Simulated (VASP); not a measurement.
Set up this calculation in VASP 6.6.1, as the native input.

- Task: single point
- Functional: PBE
- Potentials or basis: VASP PAW PBE potentials, release 64 (Sn_d, Te, S)
- Cutoff: 500 eV
- k mesh: 3 × 3 × 3
- Occupations: gaussian, width 0.15 eV
- Spin: no spin polarisation
- Dipole correction: no
- Further INCAR settings: ALGO = Normal; EDIFF = 1e-06; NBANDS = 39

The structure of Sn3TeS2 lies in POSCAR:

```
Sn3TeS2
1.0
    3.2805905234      1.8940498218      6.4183228406
   -3.2805905234      1.8940498218      6.4183228406
    0.0000000000     -3.7880996435      6.4183228406
Sn Te S
3 1 2
Direct
    0.0000000000      0.0000000000      0.5000000000
    0.5000000000      0.0000000000      0.0000000000
    0.0000000000      0.5000000000      0.0000000000
    0.5000000000      0.5000000000      0.5000000000
    0.0551378761      0.0551378761      0.0551378761
    0.9448621239      0.9448621239      0.9448621239
```

The cell was generated, and may not be a known phase.

These files were run (other wordings do the same):

INCAR

```
PREC = Accurate
ENCUT = 500
EDIFF = 1E-6
ISMEAR = 0
SIGMA = 0.15
LREAL = F
LASPH = T
NELM = 120
ALGO = Normal
ISIF = 2
LWAVE = F
LCHARG = F
GGA = PE
NBANDS = 39
GGA_COMPAT = F
```

KPOINTS

```
Automatic mesh
0
Gamma
  3 3 3
```

Potentials or basis: VASP PAW PBE potentials, release 64 (Sn_d, Te, S).

Launch:

```console
$ cat potpaw_PBE.64/Sn_d/POTCAR potpaw_PBE.64/Te/POTCAR potpaw_PBE.64/S/POTCAR > POTCAR
$ mpirun -np 1 vasp_std > vasp.out
```

Results of the run:

- Pressure: -0.1 GPa
- Largest force: 0.045 eV/Å
- Band gap on the k mesh: zero (bands 30 and 31 overlap by 0.13 eV)

Caveat: the k points lie up to 0.38 Å⁻¹ apart; semilocal functionals underestimate gaps, and a narrow one can read as zero; spin-orbit coupling is left out, which moves the levels of the heavy elements.

Run time: 2.9 min on 1 thread of Intel Xeon 8481C, with other jobs on the host, peak memory 0.41 GiB.
